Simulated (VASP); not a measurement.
Pt: single point with r2SCAN

The system is Pt.

```
CELL_PARAMETERS angstrom
2.76067 0.00000 0.00000
-1.38033 2.39081 0.00000
0.00000 0.00000 4.91194
ATOMIC_POSITIONS crystal
Pt 0.66667 0.33333 0.75000
Pt 0.33333 0.66667 0.25000
```

This cell differs from its parent crystal: strain +0.000 along x and y, +0.025 along z.

- Program: VASP 6.6.1
- Task: single point
- Functional: r2SCAN
- Potentials or basis: VASP PAW PBE potentials, release 64 (Pt)
- Cutoff: 520 eV
- k mesh: 18 × 18 × 10
- Occupations: gaussian, width 0.15 eV
- Spin: no spin polarisation
- Dipole correction: no
- Further INCAR settings: ALGO = Normal; EDIFF = 1e-06; NBANDS = 17

The pressure is -10.6 GPa and the band gap on the k mesh is zero (bands 10 and 11 overlap by 1.37 eV).

Stress tensor (GPa, compression positive):
```
 -9.85   0.00   0.00
  0.00  -9.85   0.00
  0.00   0.00 -11.95
```

Levels at points of the mesh, in eV from the Fermi level:
```csv
k point,band 6,band 7,band 8,band 9,band 10,band 11,band 12,band 13,band 14,band 15
"(0.00, 0.00, 0.00)",-3.08,-3.08,-1.66,-1.66,-0.55,-0.25,-0.25,4.45,16.12,16.25
"(0.50, 0.00, 0.00)",-2.90,-2.32,-0.12,0.41,0.58,2.45,3.97,7.50,9.03,9.75
"(0.00, 0.00, 0.50)",-3.38,-3.38,-3.38,-0.79,-0.79,-0.79,-0.79,11.81,11.81,16.58
"(0.50, 0.00, 0.50)",-1.73,-0.75,-0.75,0.50,0.50,1.90,1.90,6.75,6.75,14.48
```

Wall time 5.7 min on 1 thread of Oxide Virtual Turin-like Processor (shared host), peak memory 0.21 GiB.

Caveat: the cell differs from its parent crystal (strain +0.000 along x and y, +0.025 along z); the cell stands under tension; the PAW data sets were made with another functional, which shifts forces and pressure a little; spin-orbit coupling is left out, which moves the levels of the heavy elements.
